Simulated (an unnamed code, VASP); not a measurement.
## Tl3ICl2 in VASP and in the unnamed code

```xyz
6
Lattice="4.7511 0.0000 0.0000 -2.3755 4.1146 0.0000 0.0000 0.0000 11.6659" Properties=species:S:1:pos:R:3 pbc="T T T"
Tl    0.0000    2.7430    9.4475
Tl    2.3755    1.3715    2.2184
Tl    0.0000    0.0000    5.8329
I     0.0000    0.0000    0.0000
Cl    0.0000    2.7430    4.0173
Cl    2.3755    1.3715    7.6486
```

Change from the starting cell: species swapped into the Li3PrBi2 type (P-3m1, No. 164).

Alike in both runs: functional PBE; k mesh 6 × 6 × 4; occupations gaussian, width 0.02 eV; no spin polarisation.

The unnamed code relaxed the structure, and its values are those at the end. VASP's run is a single point on that final structure, the one shown.

|  | VASP | unnamed code |
| --- | --- | --- |
| version | VASP 6.6.1 | unnamed code |
| potentials or method | VASP PAW PBE potentials, release 64 (Tl_d, I, Cl) | scalar-relativistic, plane waves, PAW |
| plane-wave cutoff (eV) | 520 | 420 |
| valence electrons in the cell | 60 | 70 |

```tsv
	VASP	unnamed code	unnamed code less VASP
gap on the k mesh at the Fermi level (eV)	2.28	2.28	-0.005
least direct gap on the mesh (eV)	2.35	2.34	-0.005
pressure (GPa)	-0.1	0.0	+0.05
```

VASP's potentials hold 60 valence electrons a cell and the unnamed code's 70, so a difference there can come from the potentials and not from the codes.

Neither program's run includes spin-orbit coupling.

Time and hardware:

|  | VASP | unnamed code |
| --- | --- | --- |
| wall time | not given | 7.3 min |
| run on | 1 core | 1 thread |
| processor | virtual AMD Turin | Intel Xeon at 2.5 GHz (Skylake/Cascade Lake) |
| launch command | `mpirun -np 1 vasp_std > vasp.out` | `dft run input.yaml --threads 1 --pin off --max-ram 2560MiB --backend cpu --events-out ev --progress --plain --runs-dir out` |

Each run was timed once on a shared host, so it is rough. The unnamed code's time covers its whole relaxation, of 15 steps. The unnamed code was a development build.
